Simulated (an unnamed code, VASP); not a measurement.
# Two plane-wave programs on Be2C

The input POSCAR:

```
Be2C
1.0
    0.0000000000      2.1604856385      2.1604856385
    2.1695596782      0.0000000000      2.1604856385
    2.1695596782      2.1604856385      0.0000000000
C Be
1 2
Direct
    0.0000000000      0.0000000000      0.0000000000
    0.2500000000      0.2500000000      0.2500000000
    0.7500000000      0.7500000000      0.7500000000
```

INCAR.step1

```
SYSTEM = Be2C
PREC     = Accurate       ! precision mode
ENCUT    = 520            ! plane-wave cutoff, eV
EDIFF    = 1E-5           ! SCF threshold, eV
ISMEAR   = 0              ! smearing method
SIGMA    = 0.01           ! smearing width, eV
LREAL    = .False.        ! projectors in reciprocal space
LASPH    = .True.         ! aspherical terms in the spheres
NELM     = 120            ! most SCF steps
ALGO     = Normal         ! electronic algorithm
ISIF     = 2              ! what is computed and relaxed
LWAVE    = .True.         ! write WAVECAR
LCHARG   = .False.        ! write CHGCAR
GGA      = PE             ! functional
NBANDS   = 11             ! bands
GGA_COMPAT= .False.
```

INCAR.step2

```
SYSTEM = Be2C
PREC     = Accurate       ! precision mode
ENCUT    = 520            ! plane-wave cutoff, eV
EDIFF    = 1E-6           ! SCF threshold, eV
ISMEAR   = 0              ! smearing method
SIGMA    = 0.01           ! smearing width, eV
LREAL    = .False.        ! projectors in reciprocal space
LASPH    = .True.         ! aspherical terms in the spheres
NELM     = 120            ! most SCF steps
ALGO     = Normal         ! electronic algorithm
ISIF     = 2              ! what is computed and relaxed
LWAVE    = .False.        ! write WAVECAR
LCHARG   = .False.        ! write CHGCAR
GGA      = PE             ! functional
LHFCALC  = .True.         ! exact exchange
HFSCREEN = 0.2079         ! screening, 1/A
PRECFOCK = Normal       
ISTART   = 1            
NBANDS   = 11             ! bands
GGA_COMPAT= .False.
```

Contents of KPOINTS:

```
Automatic mesh
0
Gamma
  8 8 8
  0 0 0
```

Input for the unnamed code:

```yaml
crystal:
  lattice:
    - [0.0, 2.1604856385, 2.1604856385]
    - [2.1695596782, 0.0, 2.1604856385]
    - [2.1695596782, 2.1604856385, 0.0]
  atoms:
    - { symbol: C, position: [0.0, 0.0, 0.0] }
    - { symbol: Be, position: [0.25, 0.25, 0.25] }
    - { symbol: Be, position: [0.75, 0.75, 0.75] }
kpoints:
  mp_grid: { grid: [8, 8, 8] }
  band_path:
    path:
      - [0.0, 0.0, 0.0]
      - [0.5, 0.0, 0.5]
      - [0.625, 0.25, 0.625]
      - [0.375, 0.375, 0.75]
      - [0.5, 0.5, 0.5]
      - [0.5, 0.25, 0.75]
    npoints: 1
hamiltonian:
  xc: hse06
scf:
  occupations: { method: fixed }
  n_extra_bands: 4
output:
  forces: true
  stress: true
  eigenvalues: true
  write_density: true
  write_potential: true
  elf: true
  volumetric_format: npy
```

Change from the starting cell: uniaxial_x strain +0.4%.

Alike in both runs: task single point; functional HSE06; k mesh 8 × 8 × 8; no spin polarisation.

|  | VASP | unnamed code |
| --- | --- | --- |
| version | VASP 6.6.1 | unnamed code |
| potentials or method | VASP PAW PBE potentials, release 64 (C, Be) | plane waves, PAW |
| plane-wave cutoff (eV) | 520 | 420 |
| occupations | gaussian, width 0.01 eV | fixed |
| valence electrons in the cell | 8 | 8 |

```csv
,VASP,unnamed code,unnamed code less VASP
gap on the k mesh at the Fermi level (eV),1.86,1.88,+0.012
pressure (GPa),-2.8,-3.0,-0.27
"traceless stress, the component that is largest in VASP (GPa)",-1.64,-1.64,-0.003
```

The unnamed code's warnings: stress exchange threshold loose, stress scf threshold loose.

How long it took:

- unnamed code: 17 s of wall time on 4 threads of an Arm Neoverse V1, started by `dft run input.yaml --threads 4 --pin off --max-ram 3686MiB --backend cpu --events-out ev --progress --plain --runs-dir out`.

Each time is that of a single run on a shared host, so it is rough. A run may also have computed things that aren't shown. The unnamed code was a development build. These times show the scale of the cost.
